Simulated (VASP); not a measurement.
Input of a VASP 6.6.1 run:

File POSCAR:

```
Si2Mo
1.0
    4.7214962421      0.0000000000      0.0000000000
   -2.3607481211      4.0889356895      0.0000000000
    0.0000000000      0.0000000000      6.5768413691
Si Mo
6 3
Direct
    0.1638603720      0.8361396280      0.8333333333
    0.3277207440      0.1638603720      0.1666666667
    0.8361396280      0.6722792560      0.5000000000
    0.8361396280      0.1638603720      0.8333333333
    0.6722792560      0.8361396280      0.1666666667
    0.1638603720      0.3277207440      0.5000000000
    0.5000000000      0.0000000000      0.5000000000
    0.0000000000      0.5000000000      0.1666666667
    0.5000000000      0.5000000000      0.8333333333
```

The input INCAR.step1:

```
  PREC = Accurate
  ENCUT = 520
  ISMEAR = 0
  SIGMA = 0.03
  LREAL = False
  LASPH = True
  NELM = 80
  NBANDS = 43
  GGA = PE
  ALGO = Normal
  EDIFF = 1E-4
  LWAVE = True
  LCHARG = False
```

The input INCAR.step2:

```
  PREC = Accurate
  ENCUT = 520
  EDIFF = 1E-7
  ISMEAR = 0
  SIGMA = 0.03
  LREAL = False
  LASPH = True
  NELM = 80
  ALGO = Normal
  ISIF = 2
  LWAVE = False
  LCHARG = True
  METAGGA = R2SCAN
  LMIXTAU = True
  LELF = True
  LVHAR = True
  NBANDS = 43
  ISTART = 1
```

The input KPOINTS:

```
Automatic mesh
0
Gamma
  12 12 6
```

Potentials or basis: VASP PAW PBE potentials, release 64 (Si, Mo_sv).

Launch:

```sh
$ cat potpaw_PBE.64/Si/POTCAR potpaw_PBE.64/Mo_sv/POTCAR > POTCAR
$ cp INCAR.step1 INCAR
$ mpirun -np 1 vasp_std > vasp.out
$ cp INCAR.step2 INCAR
$ mpirun -np 1 vasp_std > vasp.out
```

Question: Estimate the pressure.

Answer: -10.6 GPa.

Question: What does it give for the band gap on the k mesh?

Answer: 0.16 eV (least direct gap 0.53 eV).

Question: Predict the largest force.

Answer: 0.022 eV/Å.

Stress tensor (GPa, compression positive):
```
-12.59   0.00   0.00
  0.00 -12.59   0.00
  0.00   0.00  -6.58
```

Caveat: the cell differs from its parent crystal (strain +0.030 along x and y, +0.000 along z); the stress differs along the axes, from -13 to -7 GPa; the PAW data sets were made with another functional, which shifts forces and pressure a little. A k mesh can miss the band edges.

The r2SCAN single point behind this (9 atoms in its input) took 12 min on one MPI rank of Intel Xeon 6975P-C (Granite Rapids). The host was shared, so the time is rough.
